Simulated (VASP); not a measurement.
# RaTe (Pm-3m) in VASP: notebook, part 2 of 2

VASP 6.6.1.

### Step 3. Single point, r2SCAN

This run uses another cell than the first one, of 41.03 Å³/atom.

File POSCAR:

```
RaTe
1.0
    4.3454080556      0.0000000000      0.0000000000
    0.0000000000      4.3454080556      0.0000000000
    0.0000000000      0.0000000000      4.3454080556
Ra Te
1 1
Direct
    0.0000000000      0.0000000000      0.0000000000
    0.5000000000      0.5000000000      0.5000000000
```

File INCAR.step1:

```
SYSTEM = RaTe
PREC     = Accurate       ! precision mode
ENCUT    = 520            ! plane-wave cutoff, eV
ISMEAR   = 0              ! smearing method
SIGMA    = 0.05           ! smearing width, eV
LREAL    = .FALSE.        ! projectors in reciprocal space
LASPH    = .TRUE.         ! aspherical terms in the spheres
NELM     = 100            ! most SCF steps
NBANDS   = 15             ! bands
GGA      = PE             ! functional
ALGO     = Normal         ! electronic algorithm
EDIFF    = 1E-4           ! SCF threshold, eV
LWAVE    = .TRUE.         ! write WAVECAR
LCHARG   = .FALSE.        ! write CHGCAR
```

File INCAR.step2:

```
SYSTEM = RaTe
PREC     = Accurate       ! precision mode
ENCUT    = 520            ! plane-wave cutoff, eV
EDIFF    = 1E-6           ! SCF threshold, eV
ISMEAR   = 0              ! smearing method
SIGMA    = 0.05           ! smearing width, eV
LREAL    = .FALSE.        ! projectors in reciprocal space
LASPH    = .TRUE.         ! aspherical terms in the spheres
NELM     = 100            ! most SCF steps
ALGO     = Normal         ! electronic algorithm
ISIF     = 2              ! what is computed and relaxed
LWAVE    = .FALSE.        ! write WAVECAR
LCHARG   = .FALSE.        ! write CHGCAR
METAGGA  = R2SCAN         ! meta-GGA
LMIXTAU  = .TRUE.       
NBANDS   = 15             ! bands
ISTART   = 1
```

File KPOINTS:

```
Automatic mesh
0
G
  6 6 6
  0 0 0
```

Potentials or basis: VASP PAW PBE potentials, release 64 (Ra_sv, Te).

The run is started by

```
$ cat potpaw_PBE.64/Ra_sv/POTCAR potpaw_PBE.64/Te/POTCAR > POTCAR
$ cp INCAR.step1 INCAR
$ mpirun -np 1 vasp_std > vasp.out
$ cp INCAR.step2 INCAR
$ mpirun -np 1 vasp_std > vasp.out
```

OUTCAR:

```text
SYSTEM = RaTe
   PREC = Accurate
   ENCUT = 520
   EDIFF = 1E-6
   ISMEAR = 0
   LREAL = .FALSE.
   LASPH = .TRUE.
   NELM = 100
   ISIF = 2
   METAGGA = R2SCAN
   ISTART = 1

 ion  position               nearest neighbor table
   1  0.000  0.000  0.000-
   2  0.500  0.500  0.500-

  LATTYP: Found a simple cubic cell.
 ALAT       =     4.3454080556

  Lattice vectors:

 A1 = (   4.3454080556,   0.0000000000,   0.0000000000)
 A2 = (   0.0000000000,   4.3454080556,   0.0000000000)
 A3 = (   0.0000000000,   0.0000000000,   4.3454080556)

Analysis of symmetry for initial positions (statically):
=====================================================================
 Subroutine PRICEL returns:
 Original cell was already a primitive cell.

 Routine SETGRP: Setting up the symmetry group for a
 simple cubic supercell.

 Subroutine GETGRP returns: Found 48 space group operations
 (whereof 48 operations were pure point group operations)
 out of a pool of 48 trial point group operations.

The static configuration has the point symmetry O_h .

Analysis of symmetry for dynamics (positions and initial velocities):
=====================================================================
 Subroutine PRICEL returns:
 Original cell was already a primitive cell.

 Routine SETGRP: Setting up the symmetry group for a
 simple cubic supercell.

 Subroutine GETGRP returns: Found 48 space group operations
 (whereof 48 operations were pure point group operations)
 out of a pool of 48 trial point group operations.

The dynamic configuration has the point symmetry O_h .

 Subroutine INISYM returns: Found 48 space group operations
 (whereof 48 operations are pure point group operations),
 and found     1 'primitive' translations

----------------------------------------------------------------------------------------

                                     Primitive cell

  volume of cell :      82.0525

  direct lattice vectors                    reciprocal lattice vectors
     4.345408056  0.000000000  0.000000000     0.230127985  0.000000000  0.000000000
     0.000000000  4.345408056  0.000000000     0.000000000  0.230127985  0.000000000
     0.000000000  0.000000000  4.345408056     0.000000000  0.000000000  0.230127985

  length of vectors
     4.345408056  4.345408056  4.345408056     0.230127985  0.230127985  0.230127985

  position of ions in fractional coordinates (direct lattice)
     0.000000000  0.000000000  0.000000000
     0.500000000  0.500000000  0.500000000

  ion indices of the primitive-cell ions
   primitive index   ion index
                 1           1
                 2           2

----------------------------------------------------------------------------------------

 KPOINTS: Automatic mesh

Automatic generation of k-mesh.
 Grid dimensions read from file:
 generate k-points for:    6    6    6

 Generating k-lattice:

  Cartesian coordinates                     Fractional coordinates (reciprocal lattice)
     0.038354664  0.000000000  0.000000000     0.166666667  0.000000000  0.000000000
     0.000000000  0.038354664  0.000000000     0.000000000  0.166666667  0.000000000
     0.000000000  0.000000000  0.038354664     0.000000000  0.000000000  0.166666667

  Length of vectors
     0.038354664  0.038354664  0.038354664

  Shift w.r.t. Gamma in fractional coordinates (k-lattice)
     0.000000000  0.000000000  0.000000000

 Subroutine IBZKPT returns following result:
 ===========================================

 Found     20 irreducible k-points:

 Following reciprocal coordinates:
            Coordinates               Weight
  0.000000  0.000000  0.000000      1.000000
  0.166667  0.000000  0.000000      6.000000
  0.333333  0.000000  0.000000      6.000000
  0.500000  0.000000  0.000000      3.000000
  0.166667  0.166667  0.000000     12.000000
  0.333333  0.166667  0.000000     24.000000
[... 12 lines left out ...]
  0.500000  0.500000  0.333333      6.000000
  0.500000  0.500000  0.500000      1.000000
   k-points           NKPTS =     20   k-points in BZ     NKDIM =     20   number of bands    NBANDS=     15
   number of dos      NEDOS =    301   number of ions     NIONS =      2
   total plane-waves  NPLWV =  32768
   dimension x,y,z NGX =    32 NGY =   32 NGZ =   32
   dimension x,y,z NGXF=    64 NGYF=   64 NGZF=   64
   ions per type =               1   1
   NGX,Y,Z   is equivalent  to a cutoff of  12.24, 12.24, 12.24 a.u.
   NGXF,Y,Z  is equivalent  to a cutoff of  24.49, 24.49, 24.49 a.u.
 SYSTEM =  RaTe
   PREC   = accura    normal or accurate (medium, high low for compatibility)
   ISTART =      1    job   : 0-new  1-cont  2-samecut
   ICHARG =      0    charge: 1-file 2-atom 10-const
   ISPIN  =      1    spin polarized calculation?
   LNONCOLLINEAR =      F non collinear calculations
   LSORBIT =      F    spin-orbit coupling
   LASPH  =      T    aspherical Exc in radial PAW
   ENCUT  =  520.0 eV  38.22 Ry    6.18 a.u.   8.08  8.08  8.08*2*pi/ulx,y,z
   NELM   =    100;   NELMIN=  2; NELMDL=  0     # of ELM steps
   EDIFF  = 0.1E-05   stopping-criterion for ELM
   LREAL  =      F    real-space projection
   EDIFFG = 0.1E-04   stopping-criterion for IOM
   NSW    =      0    number of steps for IOM
   IBRION =     -1    ionic relax: 0-MD 1-quasi-New 2-CG
   NFREE  =      0    steps in history (QN), initial steepest desc. (CG)
   ISIF   =      2    stress and relaxation
   ISYM   =      2    0-nonsym 1-usesym 2-fastsym
   POTIM  = 0.5000    time-step for ionic-motion
   TEBEG  =    0.0;   TEEND  =   0.0 temperature during run
   PSTRESS=    0.0 pullay stress
   NELECT =      16.0000    total number of electrons
   NUPDOWN=      -1.0000    fix difference up-down
   EMIN   =  10.00;   EMAX   =-10.00  energy-range for DOS
[... 5 lines left out ...]
     AMIX     =   0.40;   BMIX     =  1.00
     AMIX_MAG =   1.60;   BMIX_MAG =  1.00
  volume/ion in A,a.u.               =      41.03       276.86
  Fermi-wavevector in a.u.,A,eV,Ry     =   0.949331  1.793975 12.261966  0.901229
  Thomas-Fermi vector in A             =   2.077604
   LORBIT       =      0    0 simple, 1 ext, 2 COOP (PROOUT), +10 PAW based schemes
   METAGGA = R2SCAN    functional components
   LHFCALC =     F    Hartree Fock is set to
   AEXX    =    0.0000 exact exchange contribution
   IVDW    =     0    specifies the selected vdW correction
   LEPSILON=     F    determine dielectric tensor
   LRPA    =     F    only Hartree local field effects (RPA)
 non-spin polarized calculation
 Gauss-broadening in eV      SIGMA  =   0.05
  energy-cutoff  :      520.00
  volume of cell :       82.05
 maximum number of plane-waves:      2272
   NGX = 17   NGY = 17   NGZ = 17

 number of electron      16.0000001 magnetization

 Free energy of the ion-electron system (eV)
  ---------------------------------------------------
  ext. energy  EPLUGINS =         0.00000000
  ---------------------------------------------------
  free energy    TOTEN  =       -93.60877266 eV

  energy without entropy =      -93.60877266  energy(sigma->0) =      -93.60877266

 E-fermi :   4.4585     XC(G=0):  -9.2721

 val. band max:        4.1733660902   @ k =   0.5000   0.5000   0.0000
 cond. band min:       5.7772377389   @ k =   0.5000   0.5000   0.0000
 fundamental gap:      1.6038716487
 Fermi energy:         4.4584672469

 k-point     1 :       0.0000    0.0000    0.0000
  band No.  band energies     occupation
      1     -26.3830      2.00000
      2      -7.5393      2.00000
      3      -7.5393      2.00000
      4      -7.5393      2.00000
      5      -6.2033      2.00000
      6       3.9713      2.00000
      7       3.9713      2.00000
      8       3.9713      2.00000
      9       5.7937      0.00000
     10       5.7937      0.00000
     11       6.8525      0.00000
     12      10.2589      0.00000
     13      10.2589      0.00000
     14      10.2589      0.00000
     15      12.3550      0.00000
[... 325 lines left out ...]
 k-point    20 :       0.5000    0.5000    0.5000
  band No.  band energies     occupation
      1     -26.3247      2.00000
      2      -7.8930      2.00000
      3      -7.8930      2.00000
      4      -7.8930      2.00000
      5      -5.3160      2.00000
      6       1.5732      2.00000
      7       1.5732      2.00000
      8       1.5732      2.00000
      9       9.9833      0.00000
     10       9.9833      0.00000
     11       9.9833      0.00000
     12      11.9717      0.00000
     13      11.9717      0.00000
     14      11.9717      0.00000
     15      12.6617      0.00000

------------------------ aborting loop because EDIFF is reached ----------------------------------------

  FORCE on cell =-STRESS in cart. coord.  units (eV):
  Direction    XX          YY          ZZ          XY          YZ          ZX
  --------------------------------------------------------------------------------------
  -------------------------------------------------------------------------------------
  Total        0.0117803      0.0117803      0.0117803      0.0000000      0.0000000      0.0000000
  in kB        0.2300242      0.2300242      0.2300242      0.0000000      0.0000000      0.0000000
  external PRESSURE =       0.2300242 kB  Pullay stress =       0.0000000 kB

 VOLUME and BASIS-vectors are now :
 -----------------------------------------------------------------------------
  energy-cutoff  :      520.00
  volume of cell :       82.05
      direct lattice vectors                 reciprocal lattice vectors
     4.345408056  0.000000000  0.000000000     0.230127985  0.000000000  0.000000000
     0.000000000  4.345408056  0.000000000     0.000000000  0.230127985  0.000000000
     0.000000000  0.000000000  4.345408056     0.000000000  0.000000000  0.230127985

 POSITION                                       TOTAL-FORCE (eV/Angst)
 -----------------------------------------------------------------------------------
      0.00000      0.00000      0.00000         0.000000      0.000000      0.000000
      2.17270      2.17270      2.17270         0.000000      0.000000      0.000000
 -----------------------------------------------------------------------------------
    total drift:                                0.000000      0.000000     -0.000000

  FREE ENERGIE OF THE ION-ELECTRON SYSTEM (eV)
  ---------------------------------------------------
  free  energy   TOTEN  =       -93.6087726596 eV

  energy  without entropy=      -93.6087726596  energy(sigma->0) =      -93.60877266
```

Wall time 55 s (1 thread of Intel Xeon Platinum 8488C (Sapphire Rapids), shared host); peak memory 0.2 GiB.

What came out:

```yaml
Free_energy: -93.6088 eV
Pressure: 0.0 GPa
Band_gap_on_the_k_mesh: 1.60 eV
```

Levels at points of the mesh, in eV from the valence-band top:
```
           k point  band 4  band 5  band 6  band 7  band 8  band 9  band 10  band 11  band 12  band 13
(0.00, 0.00, 0.00)  -11.71  -10.38   -0.20   -0.20   -0.20    1.62     1.62     2.68     6.09     6.09
(0.50, 0.00, 0.00)  -11.64   -9.37   -3.16   -0.64   -0.64    2.56     4.77     5.91     6.01     6.74
(0.50, 0.50, 0.00)  -11.59   -9.83   -1.63   -1.63    0.00    1.60     3.50     4.05     4.05     7.47
(0.50, 0.50, 0.50)  -12.07   -9.49   -2.60   -2.60   -2.60    5.81     5.81     5.81     7.80     7.80
```

Caveat: the PAW data sets were made with another functional, which shifts forces and pressure a little; spin-orbit coupling is left out, which moves the levels of the heavy elements. A k mesh can miss the band edges.
